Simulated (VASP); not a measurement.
Runs of VASP 6.6.1 on Ag. The structure is that of space group Fm-3m (No. 225), or close to it. The cells are those of the table. 

| level | cell | k mesh | cutoff (eV) | gap on the mesh (eV) | pressure (GPa) |
| --- | --- | --- | --- | --- | --- |
| PBE | a = 2.937 Å, angles 60.0°, 1 atom | 8 × 8 × 8 | 500 | none | 0.1 |
| r2SCAN | a = 2.915 Å, angles 60.0°, 1 atom | 18 × 18 × 18 | 550 | none | (a) |
| r2SCAN | a = 2.901 Å, angles 60.0°, 1 atom | 18 × 18 × 18 | 550 | none | 0.2 |
| PBE | a = 2.923 Å, angles 60.0°, 1 atom | 8 × 8 × 8 | 500 | none | (b) |
| r2SCAN | a = 2.937 Å, angles 60.0°, 1 atom | 18 × 18 × 18 | 550 | none | -3.4 |

Alike in all rows: task single point; potentials or basis VASP PAW PBE potentials, release 64 (Ag); no spin polarisation; smearing gaussian 0.05 eV.

**Question.** Estimate the missing entries.

**Answer.** (a) -1.3; (b) 1.3.

Caveats: the PAW data sets were made with another functional, which shifts forces and pressure a little (at least some runs); the cell stands under tension (at least some runs).

A k mesh can miss the band edges, and the runs leave out spin-orbit coupling on Ag.

A gap of «none» marks levels without a gap at the run's occupations.

Wall time of the runs: PBE single point (2 runs), 4.1 to 4.6 s each; r2SCAN single point (3 runs), 67 s to 1.7 min each. They ran on one MPI rank of Intel Xeon 8481C. Launch command: `mpirun -np 1 vasp_std > vasp.out`. Each time covers all that its run computed. The hosts were shared, so the times are rough.
